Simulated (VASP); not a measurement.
The system is BeP3.

```
CELL_PARAMETERS angstrom
-1.65393 1.65393 5.03902
1.65393 -1.65393 5.03902
1.65393 1.65393 -5.03902
ATOMIC_POSITIONS crystal
Be 0.00000 0.00000 0.00000
P 0.50000 0.50000 0.00000
P 0.25000 0.75000 0.50000
P 0.75000 0.25000 0.50000
```

| Property | Result |
| --- | --- |
| Program | VASP 6.6.1 |
| Task | relaxation of cell and atoms |
| Functional | PBE |
| Potentials or basis | VASP PAW PBE potentials, release 64 (Be, P) |
| Cutoff | 600 eV |
| k mesh | 20 × 20 × 20 |
| Occupations | gaussian, width 0.1 eV |
| Spin | no spin polarisation |

At the start: pressure 1.0 GPa; volume 13.78 Å³/atom.

How do energy, volume and symmetry change on relaxing?

Over 4 steps the energy falls by 4.4 meV/atom and the volume is 14.24 Å³/atom (+3.3 %); space group I4/mmm (No. 139, to 0.1 Å) before and after.

Step by step:
```csv
step,energy change (eV),largest force (eV/Å),pressure (GPa),volume (Å³)
1,0.0000,0.0000,0.99,55.14
2,-0.0087,0.0000,0.23,55.82
3,-0.0142,0.0000,-1.09,57.21
4,-0.0174,0.0000,0.04,56.94
```

Final structure:
```
Be P
1.0
    -1.64422    1.64422    5.26573
     1.64422   -1.64422    5.26573
     1.64422    1.64422   -5.26573
Be P
1 3
Cartesian
  1.6442 -1.6442 5.2657
  0.0000 0.0000 5.2657
  1.6442 0.0000 2.6329
  0.0000 1.6442 2.6329
```

Caveat: an odd number of electrons without spin polarisation forces a metal; a magnetic or distorted state may lie lower.

The PBE cell relaxation behind this (4 atoms in its input) took 74 min (wall time) on one MPI rank of virtual AMD Turin. Launch command: `mpirun -np 1 vasp_std > vasp.out`. The host was shared, so the time is rough.
